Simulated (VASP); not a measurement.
Runs of VASP 6.6.1 on MgSe. Symmetry: Fm-3m, No. 225, cubic system. The conventional cell has a = 5.473 Å, b = 5.473 Å, c = 5.473 Å, α = 90.00°, β = 90.00°, γ = 90.00°. Within 3.6 Å of Mg (site symmetry m-3m) lie 6 Se at 2.74 Å. Se (site symmetry m-3m) has 6 Mg at 2.74 Å within 3.6 Å. 

```tsv
task	level	potentials or basis	k mesh	cutoff (eV)	GW scheme	GW iterations	cutoff of the response function	frequency points	empty bands	gap on the mesh (eV)	pressure (GPa)
single point	r2SCAN	VASP PAW PBE potentials, release 64 (Mg, Se)	4 × 4 × 4	660	-	-	-	-	-	(c)	0.1
single point	LDA	VASP PAW LDA potentials, release 64 (Mg, Se)	4 × 4 × 4	600	-	-	-	-	-	1.59	(a)
single point	PBE	VASP PAW PBE potentials, release 64 (Mg, Se)	8 × 8 × 8	600	-	-	-	-	-	1.78	(b)
single point	PBEsol	VASP PAW PBE potentials, release 64 (Mg, Se)	4 × 4 × 4	600	-	-	-	-	-	1.71	-0.4
```

Alike in all rows: no spin polarisation; cell a = 3.870 Å, angles 60.0°, 2 atoms; smearing gaussian 0.01 eV.

Problem. Estimate the missing entries.

Solution. (a) -2.7; (b) 1.1; (c) 2.42.

Caveats: some runs use coarse meshes; the PAW data sets were made with another functional, which shifts forces and pressure a little (some runs).

A k mesh can miss the band edges, and the runs leave out spin-orbit coupling on Se.

Wall times with 2 atoms in the input: LDA single point, 2.5 s; PBEsol single point, 3.6 s; PBE single point, 6.5 s; r2SCAN single point, 14 s. They ran on one MPI rank of Intel Xeon 6975P-C (Granite Rapids). Launch command: `mpirun -np 1 vasp_std > vasp.out`. Each time covers all that its run computed. The hosts were shared with other jobs, which can slow a run.
